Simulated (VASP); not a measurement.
Write the native input for VASP 6.6.1 that does the following.

- Task: relaxation of cell and atoms
- Functional: r2SCAN
- Potentials or basis: VASP PAW PBE potentials, release 64 (Cu, I)
- Cutoff: 600 eV
- k mesh: 6 × 6 × 6
- Occupations: gaussian, width 0.01 eV
- Spin: no spin polarisation
- Target pressure: 10 GPa
- Dipole correction: no
- Further INCAR settings: ALGO = Normal; EDIFF = 1e-06; IBRION = 2; EDIFFG = -0.002; NSW = 100; ISIF = 3

Crystal: CuI.

```
Cu I
1.0
     0.00000    3.01169    3.01169
     3.01169    0.00000    3.01169
     3.01169    3.01169    0.00000
Cu I
1 1
Direct
  0.75000 0.75000 0.75000
  0.00000 0.00000 0.00000
```

The input as run:

POSCAR

```
CuI
1.0
    0.0000000000      3.0116922592      3.0116922592
    3.0116922592      0.0000000000      3.0116922592
    3.0116922592      3.0116922592      0.0000000000
Cu I
1 1
Direct
    0.7500000000      0.7500000000      0.7500000000
    0.0000000000      0.0000000000      0.0000000000
```

INCAR.step1

```
SYSTEM = CuI
PREC = Accurate ; ENCUT = 600
ISMEAR = 0 ; SIGMA = 0.01
LREAL = .FALSE. ; LASPH = .TRUE.
NELM = 60 ; GGA = PE
ALGO = Normal ; EDIFF = 1E-4
LWAVE = .TRUE. ; LCHARG = .FALSE.
```

INCAR.step2

```
SYSTEM = CuI
PREC = Accurate ; ENCUT = 600
EDIFF = 1E-6 ; ISMEAR = 0
SIGMA = 0.01 ; LREAL = .FALSE.
LASPH = .TRUE. ; NELM = 60
ALGO = Normal ; ISIF = 3
LWAVE = .FALSE. ; LCHARG = .FALSE.
METAGGA = R2SCAN ; LMIXTAU = .TRUE.
IBRION = 2 ; NSW = 100
EDIFFG = -0.002 ; PSTRESS = 100.0
ISTART = 1
```

KPOINTS

```
Automatic mesh
0
G
  6 6 6
  0 0 0
```

Potentials or basis: VASP PAW PBE potentials, release 64 (Cu, I).

Run with:

```bash
$ cat potpaw_PBE.64/Cu/POTCAR potpaw_PBE.64/I/POTCAR > POTCAR
$ cp INCAR.step1 INCAR
$ mpirun -np 1 vasp_std > vasp.out
$ cp INCAR.step2 INCAR
$ mpirun -np 1 vasp_std > vasp.out
```

Results of the run:

| Property | Result |
| --- | --- |
| Relaxed volume | 23.40 Å³/atom |
| Relaxed cell | a = 4.045 Å, b = 4.045 Å, c = 4.045 Å, α = 60.00°, β = 60.00°, γ = 60.00° |
| Space group after relaxing (to 0.1 Å) | F-43m (No. 216) |
| Energy change on relaxing (the run minimises the enthalpy) | +104.4 meV/atom |
| Ionic steps | 7 |
| Pressure after relaxing | 10.0 GPa |
| Band gap on the k mesh | 2.20 eV |

Caveat: the cell is relaxed towards a set pressure, so the run minimises the enthalpy, not the energy; the PAW data sets were made with another functional, which shifts forces and pressure a little; spin-orbit coupling is left out, which moves the levels of the heavy elements.

Run time: 4.2 min on 1 thread of Intel Xeon 8481C, with other jobs on the host, peak memory 0.23 GiB.
